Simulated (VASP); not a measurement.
# TiCo3 (Pm-3m) in VASP: further runs

Runs on TiCo3. Level: PBEsol. Tasks: single point.

Everything below comes from runs of VASP 6.6.1. Logs are shortened: lines on timing, memory, paths and dates and some standing lists are left out, and cuts for length are marked.

### Step 1. The cell of the first run

It takes space group Pm-3m (No. 221, cubic). Conventional cell: a = 3.571 Å, b = 3.571 Å, c = 3.571 Å, α = 90.00°, β = 90.00°, γ = 90.00°. Ti (site symmetry m-3m) has 12 Co at 2.53 Å within 3.3 Å. Within 3.3 Å of Co (site symmetry 4/mmm) lie 4 Ti at 2.53 Å and 8 Co at 2.53 Å.

### Step 2. Single point, PBEsol, collinear spin, ferrimagnetic start

Contents of INCAR:

```
SYSTEM = TiCo3
PREC = Accurate ; ENCUT = 520
EDIFF = 1E-6 ; ISMEAR = -1
SIGMA = 0.05 ; LREAL = .False.
LASPH = .True. ; NELM = 150
ALGO = Normal ; ISIF = 2
LWAVE = .False. ; LCHARG = .True.
ISPIN = 2 ; MAGMOM = -0.363 1.068 1.068 1.067
LORBIT = 11 ; NUPDOWN = 2.84
LMAXMIX = 4 ; GGA = PS
LELF = .True. ; LVHAR = .True.
NBANDS = 32
```

Contents of KPOINTS:

```
regular mesh
0
Gamma
  10 10 10
  0 0 0
```

Contents of POSCAR:

```
TiCo3
1.0
    3.5710000000      0.0000000000      0.0000000000
    0.0000000000      3.5710000000      0.0000000000
    0.0000000000      0.0000000000      3.5710000000
Ti Co
1 3
Direct
    0.0000000000      0.0000000000      0.0000000000
    0.0000000000      0.5000000000      0.5000000000
    0.5000000000      0.0000000000      0.5000000000
    0.5000000000      0.5000000000      0.0000000000
```

Potentials or basis: VASP PAW PBE potentials, release 64 (Ti_sv, Co).

Run with:

```
> cat potpaw_PBE.64/Ti_sv/POTCAR potpaw_PBE.64/Co/POTCAR > POTCAR
> mpirun -np 1 vasp_std > vasp.out
```

OUTCAR:

```text
SYSTEM = TiCo3
   PREC = Accurate
   ENCUT = 520
   EDIFF = 1E-6
   ISMEAR = -1
   LREAL = .False.
   LASPH = .True.
   NELM = 150
   ISIF = 2
   ISPIN = 2
   LORBIT = 11
   NUPDOWN = 2.84
   GGA = PS

 ion  position               nearest neighbor table
   1  0.000  0.000  0.000-   2 2.53   3 2.53   4 2.53   2 2.53   3 2.53   2 2.53   4 2.53   2 2.53
                             3 2.53   4 2.53   3 2.53   4 2.53
   2  0.000  0.500  0.500-   1 2.53   3 2.53   4 2.53   1 2.53   4 2.53   1 2.53   3 2.53   1 2.53
                             3 2.53   4 2.53   4 2.53   3 2.53
   3  0.500  0.000  0.500-   1 2.53   2 2.53   4 2.53   1 2.53   4 2.53   2 2.53   4 2.53   4 2.53
                             1 2.53   2 2.53   1 2.53   2 2.53
   4  0.500  0.500  0.000-   1 2.53   2 2.53   3 2.53   2 2.53   3 2.53   1 2.53   3 2.53   3 2.53
                             1 2.53   2 2.53   2 2.53   1 2.53

  LATTYP: Found a simple cubic cell.
 ALAT       =     3.5710000000

  Lattice vectors:

 A1 = (   3.5710000000,   0.0000000000,   0.0000000000)
 A2 = (   0.0000000000,   3.5710000000,   0.0000000000)
 A3 = (   0.0000000000,   0.0000000000,   3.5710000000)

Analysis of symmetry for initial positions (statically):
=====================================================================
 Subroutine PRICEL returns:
 Original cell was already a primitive cell.

 Routine SETGRP: Setting up the symmetry group for a
 simple cubic supercell.

 Subroutine GETGRP returns: Found 48 space group operations
 (whereof 48 operations were pure point group operations)
 out of a pool of 48 trial point group operations.

The static configuration has the point symmetry O_h .

Analysis of symmetry for dynamics (positions and initial velocities):
=====================================================================
 Subroutine PRICEL returns:
 Original cell was already a primitive cell.

 Routine SETGRP: Setting up the symmetry group for a
 simple cubic supercell.

 Subroutine GETGRP returns: Found 48 space group operations
 (whereof 48 operations were pure point group operations)
 out of a pool of 48 trial point group operations.

The dynamic configuration has the point symmetry O_h .

Analysis of structural, dynamic, and magnetic symmetry:
=====================================================================
 Subroutine PRICEL returns:
 Original cell was already a primitive cell.

 Routine SETGRP: Setting up the symmetry group for a
 simple cubic supercell.

 Subroutine GETGRP returns: Found 16 space group operations
 (whereof 16 operations were pure point group operations)
 out of a pool of 48 trial point group operations.

The overall configuration has the point symmetry D_4h.

 Subroutine INISYM returns: Found 16 space group operations
 (whereof 16 operations are pure point group operations),
 and found     1 'primitive' translations

----------------------------------------------------------------------------------------

                                     Primitive cell

  volume of cell :      45.5375

  direct lattice vectors                    reciprocal lattice vectors
     3.571000000  0.000000000  0.000000000     0.280033604  0.000000000  0.000000000
     0.000000000  3.571000000  0.000000000     0.000000000  0.280033604  0.000000000
     0.000000000  0.000000000  3.571000000     0.000000000  0.000000000  0.280033604

  length of vectors
     3.571000000  3.571000000  3.571000000     0.280033604  0.280033604  0.280033604

  position of ions in fractional coordinates (direct lattice)
     0.000000000  0.000000000  0.000000000
     0.000000000  0.500000000  0.500000000
     0.500000000  0.000000000  0.500000000
     0.500000000  0.500000000  0.000000000

  ion indices of the primitive-cell ions
   primitive index   ion index
                 1           1
                 2           2
                 3           3
                 4           4

----------------------------------------------------------------------------------------

 KPOINTS: regular mesh

Automatic generation of k-mesh.
 Grid dimensions read from file:
 generate k-points for:   10   10   10

 Generating k-lattice:

  Cartesian coordinates                     Fractional coordinates (reciprocal lattice)
     0.028003360  0.000000000  0.000000000     0.100000000  0.000000000  0.000000000
     0.000000000  0.028003360  0.000000000     0.000000000  0.100000000  0.000000000
     0.000000000  0.000000000  0.028003360     0.000000000  0.000000000  0.100000000

  Length of vectors
     0.028003360  0.028003360  0.028003360

  Shift w.r.t. Gamma in fractional coordinates (k-lattice)
     0.000000000  0.000000000  0.000000000

 Subroutine IBZKPT returns following result:
 ===========================================

 Found    126 irreducible k-points:

 Following reciprocal coordinates:
            Coordinates               Weight
  0.000000  0.000000  0.000000      1.000000
  0.100000  0.000000  0.000000      4.000000
  0.000000  0.000000  0.100000      2.000000
  0.200000  0.000000  0.000000      4.000000
  0.000000  0.000000  0.200000      2.000000
  0.300000  0.000000  0.000000      4.000000
[... 16 lines left out ...]
  0.500000  0.100000  0.000000      4.000000
  0.000000  0.500000  0.100000      4.000000
 [... further k-points ...]
   k-points           NKPTS =    126   k-points in BZ     NKDIM =    126   number of bands    NBANDS=     32
   number of dos      NEDOS =    301   number of ions     NIONS =      4
   total plane-waves  NPLWV =  21952
   dimension x,y,z NGX =    28 NGY =   28 NGZ =   28
   dimension x,y,z NGXF=    56 NGYF=   56 NGZF=   56
   ions per type =               1   3
   NGX,Y,Z   is equivalent  to a cutoff of  13.04, 13.04, 13.04 a.u.
   NGXF,Y,Z  is equivalent  to a cutoff of  26.07, 26.07, 26.07 a.u.
 SYSTEM =  TiCo3
   PREC   = accura    normal or accurate (medium, high low for compatibility)
   ISTART =      0    job   : 0-new  1-cont  2-samecut
   ICHARG =      2    charge: 1-file 2-atom 10-const
   ISPIN  =      2    spin polarized calculation?
   LNONCOLLINEAR =      F non collinear calculations
   LSORBIT =      F    spin-orbit coupling
   LASPH  =      T    aspherical Exc in radial PAW
   ENCUT  =  520.0 eV  38.22 Ry    6.18 a.u.   6.64  6.64  6.64*2*pi/ulx,y,z
   NELM   =    150;   NELMIN=  2; NELMDL= -5     # of ELM steps
   EDIFF  = 0.1E-05   stopping-criterion for ELM
   LREAL  =      F    real-space projection
   EDIFFG = 0.1E-04   stopping-criterion for IOM
   NSW    =      0    number of steps for IOM
   IBRION =     -1    ionic relax: 0-MD 1-quasi-New 2-CG
   NFREE  =      0    steps in history (QN), initial steepest desc. (CG)
   ISIF   =      2    stress and relaxation
   ISYM   =      2    0-nonsym 1-usesym 2-fastsym
   POTIM  = 0.5000    time-step for ionic-motion
   TEBEG  =    0.0;   TEEND  =   0.0 temperature during run
   PSTRESS=    0.0 pullay stress
   NELECT =      39.0000    total number of electrons
   NUPDOWN=       2.8400    fix difference up-down
   EMIN   =  10.00;   EMAX   =-10.00  energy-range for DOS
   EFERMI =   0.00;   METHOD = LEGACY
   ISMEAR =    -1;   SIGMA  =   0.05  broadening in eV -4-tet -1-fermi 0-gaus
   EFERMI_NEDOS =   21; number of points for ismear=-14 and -15
   IALGO  =     38    algorithm
   IMIX   =      4    mixing-type and parameters
     AMIX     =   0.40;   BMIX     =  1.00
     AMIX_MAG =   1.60;   BMIX_MAG =  1.00
  volume/ion in A,a.u.               =      11.38        76.83
  Fermi-wavevector in a.u.,A,eV,Ry     =   1.554676  2.937911 32.885512  2.417017
  Thomas-Fermi vector in A             =   2.658727
   LORBIT       =     11    0 simple, 1 ext, 2 COOP (PROOUT), +10 PAW based schemes
   GGA     = PS    functional components
   LHFCALC =     F    Hartree Fock is set to
   AEXX    =    0.0000 exact exchange contribution
   IVDW    =     0    specifies the selected vdW correction
   LEPSILON=     F    determine dielectric tensor
   LRPA    =     F    only Hartree local field effects (RPA)
 spin polarized calculation
  energy-cutoff  :      520.00
  volume of cell :       45.54
 maximum number of plane-waves:      1248
 NGX is ok and might be reduce to    28

 number of electron      39.0000039 magnetization       2.8400006

 Free energy of the ion-electron system (eV)
  ---------------------------------------------------
  ext. energy  EPLUGINS =         0.00000000
  ---------------------------------------------------
  free energy    TOTEN  =       -32.68389755 eV

  energy without entropy =      -32.65137980  energy(sigma->0) =      -32.66763868

 E-fermi :  10.2884     XC(G=0): -13.4552

 val. band max:       10.6347407758   @ k =   0.0000   0.2000   0.2000
 cond. band min:      10.2914456071   @ k =   0.4000   0.1000   0.0000
 fundamental gap:     -0.3432951688
 Fermi energy:        10.8563041116

 spin component 1

 k-point     1 :       0.0000    0.0000    0.0000
  band No.  band energies     occupation
      1     -45.8047      1.00000
      2     -22.1606      1.00000
      3     -22.1606      1.00000
      4     -22.1606      1.00000
      5       2.1253      1.00000
      6       5.6238      1.00000
[... 23 lines left out ...]
     30      21.7041      0.00000
     31      21.7042      0.00000

 k-point     2 :       0.1000    0.0000    0.0000
  band No.  band energies     occupation
      1     -45.8042      1.00000
      2     -22.1671      1.00000
      3     -22.1609      1.00000
      4     -22.1609      1.00000
      5       2.2605      1.00000
      6       5.6767      1.00000
[... 23 lines left out ...]
     30      21.6507      0.00000
     31      22.2903      0.00000

 k-point     3 :       0.0000    0.0000    0.1000
  band No.  band energies     occupation
      1     -45.8042      1.00000
      2     -22.1671      1.00000
      3     -22.1609      1.00000
      4     -22.1609      1.00000
      5       2.2605      1.00000
      6       5.6767      1.00000
[... 703 lines left out ...]
     30      19.7737      0.00000
     31      21.0255      0.00000

 k-point    24 :       0.0000    0.5000    0.1000
  band No.  band energies     occupation
      1     -45.7996      1.00000
      2     -22.2270      1.00000
      3     -22.1684      1.00000
      4     -22.1635      1.00000
      5       4.8376      1.00000
      6       5.2464      1.00000
[... 23 lines left out ...]
     30      19.7737      0.00000
     31      21.0255      0.00000

 [... further k-points ...]

 spin component 2

 k-point     1 :       0.0000    0.0000    0.0000
  band No.  band energies     occupation
      1     -46.1073      1.00000
      2     -22.4674      1.00000
      3     -22.4674      1.00000
      4     -22.4674      1.00000
      5       2.1513      1.00000
      6       6.1112      1.00000
[... 23 lines left out ...]
     30      21.9446      0.00000
     31      21.9899      0.00000

 k-point     2 :       0.1000    0.0000    0.0000
  band No.  band energies     occupation
      1     -46.1069      1.00000
      2     -22.4738      1.00000
      3     -22.4677      1.00000
      4     -22.4676      1.00000
      5       2.2872      1.00000
      6       6.1651      1.00000
[... 23 lines left out ...]
     30      21.9227      0.00000
     31      22.5963      0.00000

 k-point     3 :       0.0000    0.0000    0.1000
  band No.  band energies     occupation
      1     -46.1069      1.00000
      2     -22.4738      1.00000
      3     -22.4677      1.00000
      4     -22.4677      1.00000
      5       2.2872      1.00000
      6       6.1651      1.00000
[... 703 lines left out ...]
     30      19.9424      0.00000
     31      21.3989      0.00000

 k-point    24 :       0.0000    0.5000    0.1000
  band No.  band energies     occupation
      1     -46.1023      1.00000
      2     -22.5330      1.00000
      3     -22.4750      1.00000
      4     -22.4702      1.00000
      5       5.0137      1.00000
      6       5.2599      1.00000
[... 23 lines left out ...]
     30      19.9424      0.00000
     31      21.3989      0.00000

 [... further k-points ...]

 [bands above 31 left out]

------------------------ aborting loop because EDIFF is reached ----------------------------------------

  FORCE on cell =-STRESS in cart. coord.  units (eV):
  Direction    XX          YY          ZZ          XY          YZ          ZX
  --------------------------------------------------------------------------------------
  -------------------------------------------------------------------------------------
  Total       -1.0173584     -1.0173584     -1.0176129      0.0000000      0.0000000      0.0000000
  in kB      -35.7943925    -35.7943925    -35.8033465      0.0000000      0.0000000      0.0000000
  external PRESSURE =     -35.7973772 kB  Pullay stress =       0.0000000 kB

 VOLUME and BASIS-vectors are now :
 -----------------------------------------------------------------------------
  energy-cutoff  :      520.00
  volume of cell :       45.54
      direct lattice vectors                 reciprocal lattice vectors
     3.571000000  0.000000000  0.000000000     0.280033604  0.000000000  0.000000000
     0.000000000  3.571000000  0.000000000     0.000000000  0.280033604  0.000000000
     0.000000000  0.000000000  3.571000000     0.000000000  0.000000000  0.280033604

 POSITION                                       TOTAL-FORCE (eV/Angst)
 -----------------------------------------------------------------------------------
      0.00000      0.00000      0.00000         0.000000      0.000000      0.000000
      0.00000      1.78550      1.78550         0.000000      0.000000      0.000000
      1.78550      0.00000      1.78550         0.000000      0.000000      0.000000
      1.78550      1.78550      0.00000         0.000000      0.000000      0.000000
 -----------------------------------------------------------------------------------
    total drift:                                0.000000      0.000000      0.000000

  FREE ENERGIE OF THE ION-ELECTRON SYSTEM (eV)
  ---------------------------------------------------
  free  energy   TOTEN  =       -32.6838975505 eV

  energy  without entropy=      -32.6513798028  energy(sigma->0) =      -32.66763868

 total charge

# of ion       s       p       d       tot
------------------------------------------
    1        2.274   6.203   1.959  10.436
    2        0.515   0.527   7.314   8.356
    3        0.515   0.527   7.314   8.356
    4        0.515   0.527   7.314   8.356
--------------------------------------------------
tot          3.817   7.785  23.902  35.504

 magnetization (x)

# of ion       s       p       d       tot
------------------------------------------
    1       -0.006  -0.023  -0.321  -0.350
    2       -0.004  -0.012   1.102   1.086
    3       -0.004  -0.012   1.102   1.086
    4       -0.004  -0.012   1.102   1.086
--------------------------------------------------
tot         -0.018  -0.059   2.984   2.907
```

Run time: 2.6 min. Hardware: 1 thread of Intel Xeon 6975P-C (Granite Rapids), shared host; peak memory 0.37 GiB.

Results:

* Free energy: -32.6839 eV
* Pressure: -3.6 GPa
* Net moment: 2.84 μB per cell
* Site moments: Ti -0.35; Co +1.09 μB
* Valence electrons inside the program's atomic spheres: Ti 10.44; Co 8.36

Caveat: the cell stands under tension; the PAW data sets were made with another functional, which shifts forces and pressure a little; the total moment is fixed, so each spin has its own Fermi level and the state may be an excited one.

### Step 3. Single point, PBEsol, collinear spin, ferrimagnetic start

Contents of INCAR:

```
SYSTEM = TiCo3
PREC = Accurate
ENCUT = 520
EDIFF = 1E-6
ISMEAR = -1
SIGMA = 0.05
LREAL = .False.
LASPH = .True.
NELM = 150
ALGO = Normal
ISIF = 2
LWAVE = .False.
LCHARG = .False.
ISPIN = 2
MAGMOM = -0.412 1.211 1.211 1.21
LORBIT = 11
NUPDOWN = 3.22
LMAXMIX = 4
GGA = PS
NBANDS = 32
```

Contents of KPOINTS:

```
Automatic mesh
0
Gamma
  10 10 10
  0 0 0
```

POSCAR is that of step 2.

Potentials or basis: VASP PAW PBE potentials, release 64 (Ti_sv, Co).

Run with:

```
> cat potpaw_PBE.64/Ti_sv/POTCAR potpaw_PBE.64/Co/POTCAR > POTCAR
> mpirun -np 1 vasp_std > vasp.out
```

OUTCAR:

```text
SYSTEM = TiCo3
   PREC = Accurate
   ENCUT = 520
   EDIFF = 1E-6
   ISMEAR = -1
   LREAL = .False.
   LASPH = .True.
   NELM = 150
   ISIF = 2
   ISPIN = 2
   LORBIT = 11
   NUPDOWN = 3.22
   GGA = PS

 ion  position               nearest neighbor table
   1  0.000  0.000  0.000-   2 2.53   3 2.53   4 2.53   2 2.53   3 2.53   2 2.53   4 2.53   2 2.53
                             3 2.53   4 2.53   3 2.53   4 2.53
   2  0.000  0.500  0.500-   1 2.53   3 2.53   4 2.53   1 2.53   4 2.53   1 2.53   3 2.53   1 2.53
                             3 2.53   4 2.53   4 2.53   3 2.53
   3  0.500  0.000  0.500-   1 2.53   2 2.53   4 2.53   1 2.53   4 2.53   2 2.53   4 2.53   4 2.53
                             1 2.53   2 2.53   1 2.53   2 2.53
   4  0.500  0.500  0.000-   1 2.53   2 2.53   3 2.53   2 2.53   3 2.53   1 2.53   3 2.53   3 2.53
                             1 2.53   2 2.53   2 2.53   1 2.53

  LATTYP: Found a simple cubic cell.
 ALAT       =     3.5710000000

  Lattice vectors:

 A1 = (   3.5710000000,   0.0000000000,   0.0000000000)
 A2 = (   0.0000000000,   3.5710000000,   0.0000000000)
 A3 = (   0.0000000000,   0.0000000000,   3.5710000000)

Analysis of symmetry for initial positions (statically):
=====================================================================
 Subroutine PRICEL returns:
[... 1843 lines left out ...]
  -------------------------------------------------------------------------------------
  Total       -0.5754376     -0.5754376     -0.5757227      0.0000000      0.0000000      0.0000000
  in kB      -20.2460006    -20.2460006    -20.2560317      0.0000000      0.0000000      0.0000000
  external PRESSURE =     -20.2493443 kB  Pullay stress =       0.0000000 kB

 VOLUME and BASIS-vectors are now :
 -----------------------------------------------------------------------------
  energy-cutoff  :      520.00
  volume of cell :       45.54
      direct lattice vectors                 reciprocal lattice vectors
     3.571000000  0.000000000  0.000000000     0.280033604  0.000000000  0.000000000
     0.000000000  3.571000000  0.000000000     0.000000000  0.280033604  0.000000000
     0.000000000  0.000000000  3.571000000     0.000000000  0.000000000  0.280033604

 POSITION                                       TOTAL-FORCE (eV/Angst)
 -----------------------------------------------------------------------------------
      0.00000      0.00000      0.00000         0.000000      0.000000      0.000000
      0.00000      1.78550      1.78550         0.000000      0.000000      0.000000
      1.78550      0.00000      1.78550         0.000000      0.000000      0.000000
      1.78550      1.78550      0.00000         0.000000      0.000000      0.000000
 -----------------------------------------------------------------------------------
    total drift:                                0.000000      0.000000      0.000000

  FREE ENERGIE OF THE ION-ELECTRON SYSTEM (eV)
  ---------------------------------------------------
  free  energy   TOTEN  =       -32.4956987966 eV

  energy  without entropy=      -32.4513556407  energy(sigma->0) =      -32.47352722

 total charge

# of ion       s       p       d       tot
------------------------------------------
    1        2.273   6.209   1.957  10.438
    2        0.516   0.535   7.301   8.352
    3        0.516   0.535   7.301   8.352
    4        0.516   0.535   7.300   8.352
--------------------------------------------------
tot          3.820   7.815  23.858  35.493

 magnetization (x)

# of ion       s       p       d       tot
------------------------------------------
    1       -0.004  -0.013  -0.259  -0.277
    2       -0.002   0.003   1.172   1.174
    3       -0.002   0.003   1.172   1.174
    4       -0.002   0.003   1.172   1.174
--------------------------------------------------
tot         -0.010  -0.003   3.258   3.245
```

Run time: 2.6 min. Hardware: 1 thread of Intel Xeon 6975P-C (Granite Rapids), shared host; peak memory 0.36 GiB.

Results:

- Free energy: -32.4957 eV
- Pressure: -2.0 GPa
- Net moment: 3.22 μB per cell
- Site moments: Ti -0.28; Co +1.17 μB
- Valence electrons inside the program's atomic spheres: Ti 10.44; Co 8.35

Caveat: the PAW data sets were made with another functional, which shifts forces and pressure a little; the total moment is fixed, so each spin has its own Fermi level and the state may be an excited one.
